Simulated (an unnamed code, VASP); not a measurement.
**Ag: VASP beside the unnamed code**

```xyz
1
Lattice="-1.5729 1.5729 1.6970 1.5729 -1.5729 1.6970 1.5729 1.5729 -1.6970" Properties=species:S:1:pos:R:3 pbc="T T T"
Ag    0.0000    0.0000    0.0000
```

Change from the starting cell: strain -0.050 along x and y, +0.025 along z, atoms carried along.

Alike in both runs: task single point; functional PBEsol; k mesh 20 × 20 × 20; occupations gaussian, width 0.15 eV; no spin polarisation.

|  | VASP | unnamed code |
| --- | --- | --- |
| version | VASP 6.6.1 | unnamed code |
| potentials or method | VASP PAW PBE potentials, release 64 (Ag) | scalar-relativistic, plane waves, PAW |
| plane-wave cutoff (eV) | 520 | 420 |
| valence electrons in the cell | 11 | 19 |

|  | VASP | unnamed code | unnamed code less VASP |
| --- | --- | --- | --- |
| gap on the k mesh at the Fermi level (eV) | none | none | - |
| pressure (GPa) | -0.3 | -0.2 | +0.11 |
| traceless stress, the component that is largest in VASP (GPa) | 0.97 | 0.98 | +0.007 |

VASP's potentials were made for PBE, not for PBEsol. A gap of «none» marks a metal or a gap that the smearing closes. The functional is the same, so the differences come from potentials, cutoffs and numerics. VASP's potentials hold 11 valence electrons a cell and the unnamed code's 19, so a difference there can come from the potentials and not from the codes.

How long it took:

- unnamed code: 16 s of wall time on 1 thread of an Intel Xeon at 2.5 GHz (Skylake/Cascade Lake), started by `dft run input.yaml --threads 1 --pin off --max-ram 2560MiB --backend cpu --events-out ev --progress --plain --runs-dir out`.

Each run was timed once on a host shared with other jobs, which can slow it. A time includes anything else that the run computed. The unnamed code was a development build.
